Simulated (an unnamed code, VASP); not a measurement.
## MgF2: VASP beside the unnamed code

```
Mg F
1.0
     4.48336    0.00000    0.00000
     0.00000    4.48336    0.00000
     0.00000    0.00000    2.95473
Mg F
2 4
Direct
  0.00000 0.00000 0.00000
  0.50000 0.50000 0.50000
  0.30143 0.30143 0.00000
  0.19857 0.80143 0.50000
  0.80143 0.19857 0.50000
  0.69857 0.69857 0.00000
```

Change from the starting cell: hydrostatic strain -3.0%.

Alike in both runs: task single point; functional PBE; k mesh 6 × 6 × 8; occupations fermi-dirac, width 0.02 eV; no spin polarisation.

|  | VASP | unnamed code |
| --- | --- | --- |
| version | VASP 6.6.1 | unnamed code |
| potentials or method | VASP PAW PBE potentials, release 64 (Mg, F) | plane waves, PAW |
| plane-wave cutoff (eV) | 600 | 420 |
| valence electrons in the cell | 32 | 48 |

```tsv
	VASP	unnamed code	unnamed code less VASP
gap on the k mesh at the Fermi level (eV)	7.78	7.82	+0.037
pressure (GPa)	16.2	17.4	+1.14
traceless stress, the component that is largest in VASP (GPa)	0.96	1.02	+0.056
rms of the force components (eV/Å)	0.011	0.012	+0.0005
```

Atom by atom the forces differ by 0.001 eV/Å (rms over components). With one functional, cell and mesh, what is left measures potentials, basis and numerics. VASP's potentials hold 32 valence electrons a cell and the unnamed code's 48, so a difference there can come from the potentials and not from the codes.

Time and hardware:

- unnamed code: 1.8 s of wall time on 2 threads of an AMD EPYC 7R13 (Zen 3), started by `dft run input.yaml --threads 2 --pin off --max-ram 29491MiB --backend cpu --events-out ev --progress --plain --runs-dir out`.

Each run was timed once on a shared host, so it is rough. A run may also have computed things that aren't shown. The unnamed code was a development build.
